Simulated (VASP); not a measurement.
# Co (Fm-3m) in VASP: a series of runs

Runs on Co. Level: PBE. Tasks: single point, relaxation of cell and atoms.

Program: VASP 6.6.1. These are calculated values, not measurements. Logs are shortened: lines on timing, memory, paths and dates and some standing lists are left out, and cuts for length are marked.

**1. The cell of the first run**

The structure is cubic, space group Fm-3m (No. 225). Conventional cell: a = 3.544 Å, b = 3.544 Å, c = 3.544 Å, α = 90.00°, β = 90.00°, γ = 90.00°. Co (site symmetry m-3m) has 12 Co at 2.51 Å within 3.3 Å.

This isn't the form of Co at room conditions, which is hcp.

**2. Single point, PBE, collinear spin, ferromagnetic start**

Input file INCAR:

```
SYSTEM = Co
PREC     = Accurate       ! precision mode
ENCUT    = 520            ! plane-wave cutoff, eV
EDIFF    = 1E-6           ! SCF threshold, eV
ISMEAR   = 0              ! smearing method
SIGMA    = 0.1            ! smearing width, eV
LREAL    = .FALSE.        ! projectors in reciprocal space
LASPH    = .TRUE.         ! aspherical terms in the spheres
NELM     = 150            ! most SCF steps
ALGO     = Normal         ! electronic algorithm
ISIF     = 2              ! what is computed and relaxed
LWAVE    = .FALSE.        ! write WAVECAR
LCHARG   = .FALSE.        ! write CHGCAR
ISPIN    = 2              ! spin polarisation
MAGMOM   = 3              ! initial moments
LORBIT   = 11             ! projections on sites
LMAXMIX  = 4              ! l up to which the mixer works
GGA      = PE             ! functional
NBANDS   = 14             ! bands
```

Input file KPOINTS:

```
regular mesh
0
G
  8 8 8
  0 0 0
```

Input file POSCAR:

```
Co
1.0
    0.0000000000      1.7721000000      1.7721000000
    1.7721000000      0.0000000000      1.7721000000
    1.7721000000      1.7721000000      0.0000000000
Co
1
Direct
    0.0000000000      0.0000000000      0.0000000000
```

Potentials or basis: VASP PAW PBE potentials, release 64 (Co).

Launch:

```bash
$ cat potpaw_PBE.64/Co/POTCAR > POTCAR
$ mpirun -np 1 vasp_std > vasp.out
```

OUTCAR:

```text
SYSTEM = Co
   PREC = Accurate
   ENCUT = 520
   EDIFF = 1E-6
   ISMEAR = 0
   LREAL = .FALSE.
   LASPH = .TRUE.
   NELM = 150
   ISIF = 2
   ISPIN = 2
   LORBIT = 11
   GGA = PE

 ion  position               nearest neighbor table
   1  0.000  0.000  0.000-

  LATTYP: Found a face centered cubic cell.
 ALAT       =     3.5442000000

  Lattice vectors:

 A1 = (   0.0000000000,   1.7721000000,   1.7721000000)
 A2 = (   1.7721000000,   0.0000000000,   1.7721000000)
 A3 = (   1.7721000000,   1.7721000000,   0.0000000000)

Analysis of symmetry for initial positions (statically):
=====================================================================
 Subroutine PRICEL returns:
 Original cell was already a primitive cell.

 Routine SETGRP: Setting up the symmetry group for a
 face centered cubic supercell.

 Subroutine GETGRP returns: Found 48 space group operations
 (whereof 48 operations were pure point group operations)
 out of a pool of 48 trial point group operations.

The static configuration has the point symmetry O_h .

Analysis of symmetry for dynamics (positions and initial velocities):
=====================================================================
 Subroutine PRICEL returns:
 Original cell was already a primitive cell.

 Routine SETGRP: Setting up the symmetry group for a
 face centered cubic supercell.

 Subroutine GETGRP returns: Found 48 space group operations
 (whereof 48 operations were pure point group operations)
 out of a pool of 48 trial point group operations.

The dynamic configuration has the point symmetry O_h .

Analysis of structural, dynamic, and magnetic symmetry:
=====================================================================
 Subroutine PRICEL returns:
 Original cell was already a primitive cell.

 Routine SETGRP: Setting up the symmetry group for a
 face centered cubic supercell.

 Subroutine GETGRP returns: Found 48 space group operations
 (whereof 48 operations were pure point group operations)
 out of a pool of 48 trial point group operations.

The overall configuration has the point symmetry O_h .

 Subroutine INISYM returns: Found 48 space group operations
 (whereof 48 operations are pure point group operations),
 and found     1 'primitive' translations

----------------------------------------------------------------------------------------

                                     Primitive cell

  volume of cell :      11.1300

  direct lattice vectors                    reciprocal lattice vectors
     0.000000000  1.772100000  1.772100000    -0.282151120  0.282151120  0.282151120
     1.772100000  0.000000000  1.772100000     0.282151120 -0.282151120  0.282151120
     1.772100000  1.772100000  0.000000000     0.282151120  0.282151120 -0.282151120

  length of vectors
     2.506127854  2.506127854  2.506127854     0.488700075  0.488700075  0.488700075

  position of ions in fractional coordinates (direct lattice)
     0.000000000  0.000000000  0.000000000

  ion indices of the primitive-cell ions
   primitive index   ion index
                 1           1

----------------------------------------------------------------------------------------

 KPOINTS: regular mesh

Automatic generation of k-mesh.
 Grid dimensions read from file:
 generate k-points for:    8    8    8

 Generating k-lattice:

  Cartesian coordinates                     Fractional coordinates (reciprocal lattice)
    -0.035268890  0.035268890  0.035268890     0.125000000  0.000000000  0.000000000
     0.035268890 -0.035268890  0.035268890     0.000000000  0.125000000  0.000000000
     0.035268890  0.035268890 -0.035268890     0.000000000  0.000000000  0.125000000

  Length of vectors
     0.061087509  0.061087509  0.061087509

  Shift w.r.t. Gamma in fractional coordinates (k-lattice)
     0.000000000  0.000000000  0.000000000

 Subroutine IBZKPT returns following result:
 ===========================================

 Found     29 irreducible k-points:

 Following reciprocal coordinates:
            Coordinates               Weight
  0.000000  0.000000  0.000000      1.000000
  0.125000  0.000000  0.000000      8.000000
  0.250000  0.000000  0.000000      8.000000
  0.375000  0.000000  0.000000      8.000000
  0.500000  0.000000  0.000000      4.000000
  0.125000  0.125000  0.000000      6.000000
[... 16 lines left out ...]
  0.500000  0.250000  0.125000     48.000000
 -0.375000  0.250000  0.125000     24.000000
 [... further k-points ...]
   k-points           NKPTS =     29   k-points in BZ     NKDIM =     29   number of bands    NBANDS=     14
   number of dos      NEDOS =    301   number of ions     NIONS =      1
   total plane-waves  NPLWV =   8000
   dimension x,y,z NGX =    20 NGY =   20 NGZ =   20
   dimension x,y,z NGXF=    40 NGYF=   40 NGZF=   40
   ions per type =               1
   NGX,Y,Z   is equivalent  to a cutoff of  13.27, 13.27, 13.27 a.u.
   NGXF,Y,Z  is equivalent  to a cutoff of  26.53, 26.53, 26.53 a.u.
 SYSTEM =  Co
[... 84 lines left out ...]
  band No.  band energies     occupation
      1       1.7190      1.00000
      2       7.1473      1.00000
      3       7.4177      1.00000
      4       7.4177      1.00000
      5       8.2059      1.00000
      6       8.2059      1.00000
      7      30.4160      0.00000
      8      33.9762      0.00000
      9      36.1042      0.00000
     10      36.1042      0.00000
     11      40.9663      0.00000
     12      41.3228      0.00000
     13      41.3228      0.00000
     14      45.9107      0.00000
[... 343 lines left out ...]
      1       5.5698      1.00000
      2       6.4942      1.00000
      3       6.9186      1.00000
      4       7.9183      1.00000
      5       8.8353      1.00000
      6      11.0647      0.00000
      7      19.8735      0.00000
      8      25.2809      0.00000
      9      28.3624      0.00000
     10      35.6267      0.00000
     11      39.2382      0.00000
     12      43.6392      0.00000
     13      45.9967      0.00000
     14      46.6994      0.00000

 k-point    24 :      -0.3750    0.2500    0.1250
  band No.  band energies     occupation
      1       5.7587      1.00000
      2       6.3771      1.00000
      3       7.2636      1.00000
      4       7.7656      1.00000
      5       9.0862      1.00000
      6      13.3316      0.00000
      7      16.2592      0.00000
      8      25.7470      0.00000
      9      26.8261      0.00000
     10      35.2016      0.00000
     11      39.2838      0.00000
     12      46.0358      0.00000
     13      46.2394      0.00000
     14      48.9573      0.00000

 [... further k-points ...]

 spin component 2

 k-point     1 :       0.0000    0.0000    0.0000
  band No.  band energies     occupation
      1       1.1534      1.00000
      2       8.8920      1.00000
      3       8.8920      1.00000
      4       8.8920      1.00000
      5      10.3427      0.00000
      6      10.3427      0.00000
      7      32.5047      0.00000
      8      37.1487      0.00000
      9      37.1487      0.00000
     10      37.1487      0.00000
     11      40.3663      0.00000
     12      40.3663      0.00000
     13      40.3663      0.00000
     14      42.3237      0.00000

 k-point     2 :       0.1250    0.0000    0.0000
  band No.  band energies     occupation
      1       1.7566      1.00000
      2       8.6933      1.00000
      3       9.0328      1.00000
      4       9.0328      1.00000
      5      10.2847      0.00001
      6      10.2847      0.00001
      7      30.5642      0.00000
      8      33.8482      0.00000
      9      36.4007      0.00000
     10      36.4007      0.00000
     11      40.8759      0.00000
     12      41.4901      0.00000
     13      41.4901      0.00000
     14      46.7760      0.00000
[... 343 lines left out ...]
      1       6.2978      1.00000
      2       7.7921      1.00000
      3       8.4383      1.00000
      4       9.7768      0.99776
      5      10.6930      0.00000
      6      12.4485      0.00000
      7      20.4562      0.00000
      8      25.6531      0.00000
      9      28.7176      0.00000
     10      35.7722      0.00000
     11      39.4040      0.00000
     12      44.1924      0.00000
     13      46.2452      0.00000
     14      49.9581      0.00000

 k-point    24 :      -0.3750    0.2500    0.1250
  band No.  band energies     occupation
      1       6.8281      1.00000
      2       7.7971      1.00000
      3       8.5309      1.00000
      4       9.6418      1.00000
      5      10.9871      0.00000
      6      14.1833      0.00000
      7      17.1173      0.00000
      8      26.0897      0.00000
      9      27.2449      0.00000
     10      35.2993      0.00000
     11      39.5299      0.00000
     12      46.3116      0.00000
     13      49.2349      0.00000
     14      49.2700      0.00000

 [... further k-points ...]

------------------------ aborting loop because EDIFF is reached ----------------------------------------

  FORCE on cell =-STRESS in cart. coord.  units (eV):
  Direction    XX          YY          ZZ          XY          YZ          ZX
  --------------------------------------------------------------------------------------
  -------------------------------------------------------------------------------------
  Total       -0.2889925     -0.2889925     -0.2889925      0.0000000      0.0000000      0.0000000
  in kB      -41.6008775    -41.6008775    -41.6008775      0.0000000      0.0000000      0.0000000
  external PRESSURE =     -41.6008775 kB  Pullay stress =       0.0000000 kB

 VOLUME and BASIS-vectors are now :
 -----------------------------------------------------------------------------
  energy-cutoff  :      520.00
  volume of cell :       11.13
      direct lattice vectors                 reciprocal lattice vectors
     0.000000000  1.772100000  1.772100000    -0.282151120  0.282151120  0.282151120
     1.772100000  0.000000000  1.772100000     0.282151120 -0.282151120  0.282151120
     1.772100000  1.772100000  0.000000000     0.282151120  0.282151120 -0.282151120

 POSITION                                       TOTAL-FORCE (eV/Angst)
 -----------------------------------------------------------------------------------
      0.00000      0.00000      0.00000        -0.000000      0.000000      0.000000
 -----------------------------------------------------------------------------------
    total drift:                               -0.000000     -0.000000     -0.000000

  FREE ENERGIE OF THE ION-ELECTRON SYSTEM (eV)
  ---------------------------------------------------
  free  energy   TOTEN  =        -7.0249851988 eV

  energy  without entropy=       -7.0181767897  energy(sigma->0) =       -7.02158099

 total charge

# of ion       s       p       d       tot
------------------------------------------
    1        0.480   0.507   7.234   8.221

 magnetization (x)

# of ion       s       p       d       tot
------------------------------------------
    1       -0.010  -0.044   1.772   1.718
```

Wall time 8.4 s (1 thread of AMD EPYC 7R13 (Zen 3), shared host); peak memory 0.1 GiB.

Results:

```
Free energy                                           : -7.0250 eV
Pressure                                              : -4.2 GPa
Net moment                                            : 1.70 μB per cell
Site moments                                          : Co +1.72 μB
Valence electrons inside the program's atomic spheres : Co 8.22
```

Caveat: the k points lie up to 0.38 Å⁻¹ apart.

**3. Single point, PBE, collinear spin, ferromagnetic start**

This run uses another cell than the first one, of 10.91 Å³/atom.

Input file INCAR:

```
SYSTEM = Co
  PREC = Accurate
  ENCUT = 520
  EDIFF = 1E-6
  ISMEAR = 0
  SIGMA = 0.1
  LREAL = .False.
  LASPH = .True.
  NELM = 150
  ALGO = Fast
  ISIF = 2
  LWAVE = .False.
  LCHARG = .False.
  ISPIN = 2
  MAGMOM = 1.94
  LORBIT = 11
  LMAXMIX = 4
  GGA = PE
  NBANDS = 14
```

Input file KPOINTS:

```
regular mesh
0
Gamma
  20 20 20
  0 0 0
```

Input file POSCAR:

```
Co
1.0
    0.0000000000      1.7601741071      1.7601741071
    1.7601741071      0.0000000000      1.7601741071
    1.7601741071      1.7601741071      0.0000000000
Co
1
Direct
    0.0000000000      0.0000000000      0.0000000000
```

Potentials or basis: VASP PAW PBE potentials, release 64 (Co).

Launch:

```bash
$ cat potpaw_PBE.64/Co/POTCAR > POTCAR
$ mpirun -np 1 vasp_std > vasp.out
```

Run time: 68 s. Hardware: 1 thread of AMD EPYC 7R13 (Zen 3), shared host; peak memory 0.14 GiB.

It converged, with:

| Item | Value |
| --- | --- |
| Free energy | -7.0224 eV |
| Pressure | -0.8 GPa |
| Net moment | 1.64 μB per cell |
| Site moments | Co +1.65 μB |
| Valence electrons inside the program's atomic spheres | Co 8.26 |

Levels at points of the mesh, in eV from the Fermi level:
Spin up:
```
           k point  band 1  band 2  band 3  band 4  band 5  band 6  band 7  band 8  band 9  band 10
(0.00, 0.00, 0.00)   -8.99   -2.71   -2.71   -2.71   -1.69   -1.69   22.99   27.30   27.30    27.30
(0.50, 0.00, 0.00)   -5.19   -2.85   -2.85   -0.79   -0.79   -0.29    6.08   21.56   24.80    24.80
(0.50, 0.50, 0.00)   -5.27   -4.64   -0.91   -0.53   -0.53    2.50    9.51   14.83   14.83    19.86
```
Spin down:
```tsv
k point	band 1	band 2	band 3	band 4	band 5	band 6	band 7	band 8	band 9
(0.00, 0.00, 0.00)	-8.97	-1.14	-1.14	-1.14	0.31	0.31	22.67	27.45	27.45
(0.50, 0.00, 0.00)	-4.28	-1.15	-1.15	-0.34	1.12	1.12	7.08	21.25	25.11
(0.50, 0.50, 0.00)	-4.08	-3.38	1.18	1.29	1.29	2.51	10.42	15.00	15.00
```

**4. Relaxation of cell and atoms, PBE, collinear spin, ferromagnetic start**

Input file INCAR:

```
PREC     = Accurate       # precision mode
ENCUT    = 600            # plane-wave cutoff, eV
EDIFF    = 1E-7           # SCF threshold, eV
ISMEAR   = 0              # smearing method
SIGMA    = 0.1            # smearing width, eV
LREAL    = F              # projectors in reciprocal space
LASPH    = T              # aspherical terms in the spheres
NELM     = 150            # most SCF steps
ALGO     = Normal         # electronic algorithm
ISIF     = 3              # what is computed and relaxed
LWAVE    = F              # write WAVECAR
LCHARG   = F              # write CHGCAR
ISPIN    = 2              # spin polarisation
MAGMOM   = 1.94           # initial moments
LORBIT   = 11             # projections on sites
LMAXMIX  = 4              # l up to which the mixer works
GGA      = PE             # functional
IBRION   = 2              # ionic algorithm
NSW      = 100            # ionic steps
EDIFFG   = -0.005         # ionic threshold
```

Input file KPOINTS:

```
regular mesh
0
Gamma
  20 20 20
```

Input file POSCAR:

```
Co
1.0
    0.0000000000      1.7721000000      1.7721000000
    1.7721000000      0.0000000000      1.7721000000
    1.7721000000      1.7721000000      0.0000000000
Co
1
Direct
    0.0000000000      0.0000000000      0.0000000000
```

Launch:

```bash
$ cat potpaw_PBE.64/Co/POTCAR > POTCAR
$ mpirun -np 1 vasp_std > vasp.out
```

Wall time 99 s (1 thread of AMD EPYC 7R13 (Zen 3), shared host); peak memory 0.15 GiB.

It converged, with:

```
Free energy                                           : -7.0223 eV
Relaxed volume                                        : 10.86 Å³/atom
Relaxed cell                                          : a = 2.486 Å, b = 2.486 Å, c = 2.486 Å, α = 60.00°, β = 60.00°, γ = 60.00°
Space group after relaxing (to 0.1 Å)                 : Fm-3m (No. 225)
Energy gained by relaxing                             : 4.2 meV/atom
Ionic steps                                           : 3
Pressure after relaxing                               : 0.0 GPa
Net moment                                            : 1.63 μB per cell
Site moments                                          : Co +1.65 μB
Valence electrons inside the program's atomic spheres : Co 8.27
```

Step by step:
```csv
step,energy change (eV),largest force (eV/Å),pressure (GPa),volume (Å³)
1,0.0000,0.0000,-4.86,11.13
2,0.0005,0.0000,5.76,10.59
3,-0.0042,0.0000,0.01,10.86
```

Final structure:
```
Co
1.0
     0.00000    1.75790    1.75790
     1.75790    0.00000    1.75790
     1.75790    1.75790    0.00000
Co
1
Direct
  0.00000 0.00000 0.00000
```

Levels at points of the mesh, in eV from the Fermi level:
Spin up:
```csv
k point,band 3,band 4,band 5,band 6,band 7,band 8
"(0.00, 0.00, 0.00)",-2.72,-2.72,-1.68,-1.68,23.03,27.36
"(0.50, 0.00, 0.00)",-2.85,-0.78,-0.78,-0.29,6.11,21.59
"(0.50, 0.50, 0.00)",-0.90,-0.52,-0.52,2.51,9.56,14.87
```
Spin down:
```csv
k point,band 2,band 3,band 4,band 5,band 6,band 7
"(0.00, 0.00, 0.00)",-1.15,-1.15,-1.15,0.31,0.31,22.71
"(0.50, 0.00, 0.00)",-1.16,-1.16,-0.34,1.12,1.12,7.12
"(0.50, 0.50, 0.00)",-3.40,1.18,1.29,1.29,2.52,10.46
```

**5. The runs side by side**

| task | cell | k mesh | cutoff (eV) | gap on the mesh (eV) | pressure (GPa) | moment (μB) |
| --- | --- | --- | --- | --- | --- | --- |
| single point | a = 2.506 Å, angles 60.0°, 1 atom | 8 × 8 × 8 | 520 | none | -4.2 | 1.70 |
| single point | a = 2.489 Å, angles 60.0°, 1 atom | 20 × 20 × 20 | 520 | none | -0.8 | 1.64 |
| relaxation of cell and atoms | relaxed from a = 2.506 Å, angles 60.0°, 1 atom | 20 × 20 × 20 | 600 | none | 0.0 | 1.63 |

Alike in all rows: level PBE; potentials or basis VASP PAW PBE potentials, release 64 (Co); spin collinear, ferromagnetic start; smearing gaussian 0.1 eV.

Caveats: some runs use coarse meshes.

Total energies depend on the potentials used, so only differences within one code and one set of settings carry meaning.
